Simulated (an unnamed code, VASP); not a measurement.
# One calculation of K, two programs

INCAR

```
SYSTEM = K
PREC     = Accurate       ! precision mode
ENCUT    = 400            ! plane-wave cutoff, eV
EDIFF    = 1E-6           ! SCF threshold, eV
ISMEAR   = -1             ! smearing method
SIGMA    = 0.1            ! smearing width, eV
LREAL    = .False.        ! projectors in reciprocal space
LASPH    = .True.         ! aspherical terms in the spheres
NELM     = 200            ! most SCF steps
ALGO     = Normal         ! electronic algorithm
ISIF     = 2              ! what is computed and relaxed
LWAVE    = .False.        ! write WAVECAR
LCHARG   = .True.         ! write CHGCAR
ISPIN    = 2              ! spin polarisation
MAGMOM   = 0.16           ! initial moments
LORBIT   = 11             ! projections on sites
GGA      = PE             ! functional
LELF     = .True.         ! ELF
LVHAR    = .True.       
NBANDS   = 14             ! bands
GGA_COMPAT= .False.
```

The input KPOINTS:

```
Automatic mesh
0
Gamma
  1 1 1
  0 0 0
```

Contents of POSCAR:

```
K
1.0
    8.0000000000      0.0000000000      0.0000000000
    0.0000000000      8.3000000000      0.0000000000
    0.0000000000      0.0000000000      8.6000000000
K
1
Direct
    0.0000000000      0.0000000000      0.0000000000
```

Input for the unnamed code:

```yaml
crystal:
  lattice:
    - [8.0, 0.0, 0.0]
    - [0.0, 8.3, 0.0]
    - [0.0, 0.0, 8.6]
  atoms:
    - { symbol: K, position: [0.0, 0.0, 0.0], spin: 0.16 }
kpoints:
  mp_grid: { grid: [1, 1, 1], shift: [0, 0, 0] }
hamiltonian:
  xc: pbe
  pseudopotentials: { kind: paw }
scf:
  occupations: { method: fermi_dirac, width: 0.1 }
magnetization:
  spin_polarized: true
output:
  forces: true
```

Alike in both runs: task single point; functional PBE; k mesh 1 × 1 × 1; occupations fermi-dirac, width 0.1 eV; collinear spin.

|  | VASP | unnamed code |
| --- | --- | --- |
| version | VASP 6.6.1 | unnamed-code development build |
| potentials or method | VASP PAW PBE potentials, release 64 (K_sv) | PAW hard, scalar-relativistic |
| plane-wave cutoff (eV) | 400 | 390 |

|  | VASP | unnamed code | unnamed code less VASP |
| --- | --- | --- | --- |
| net moment per atom (μB) | 0.22 | 0.16 | -0.059 |
| size of the moment on the site where the two differ most (μB) | 0.01 | 0.11 | +0.104 |

Site moments also hang on the region over which each program counts them. The functional is the same, so the differences come from potentials, cutoffs and numerics.
